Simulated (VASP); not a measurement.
Wanted: the native input for a VASP 6.6.1 run.

```yaml
Task: single point
Functional: PBEsol
Potentials_or_basis: VASP PAW PBE potentials, release 64 (Nb_sv)
Cutoff: 500 eV
k_mesh: 6 × 6 × 6
Occupations: gaussian, width 0.1 eV
Spin: no spin polarisation
Dipole_correction: no
Further_INCAR_settings: ALGO = Normal; EDIFF = 1e-06; NBANDS = 12
```

The structure of Nb lies in POSCAR:

```
Nb
1.0
    1.5675533858      0.9050273692      2.1235651155
   -1.5675533858      0.9050273692      2.1235651155
    0.0000000000     -1.8100547385      2.1235651155
Nb
1
Direct
    0.0000000000      0.0000000000      0.0000000000
```

The input as run:

INCAR

```
SYSTEM = Nb
  ALGO = Normal
  EDIFF = 1E-6
  ENCUT = 500
  GGA = PS
  GGA_COMPAT = .FALSE.
  ISIF = 2
  ISMEAR = 0
  LASPH = .TRUE.
  LCHARG = .FALSE.
  LREAL = .FALSE.
  LWAVE = .FALSE.
  NBANDS = 12
  NELM = 120
  PREC = Accurate
  SIGMA = 0.1
```

KPOINTS

```
k-points
0
G
  6 6 6
  0 0 0
```

Potentials or basis: VASP PAW PBE potentials, release 64 (Nb_sv).

Launch:

```sh
$ cat potpaw_PBE.64/Nb_sv/POTCAR > POTCAR
$ mpirun -np 1 vasp_std > vasp.out
```

It gave:

```
Pressure : -0.3 GPa
```

Caveat: the k points lie up to 0.42 Å⁻¹ apart; the PAW data sets were made with another functional, which shifts forces and pressure a little.

It took 5.5 s on 1 thread of Intel(R) Xeon(R) Platinum 8488C (Sapphire Rapids), on a shared host, peak memory 0.12 GiB.
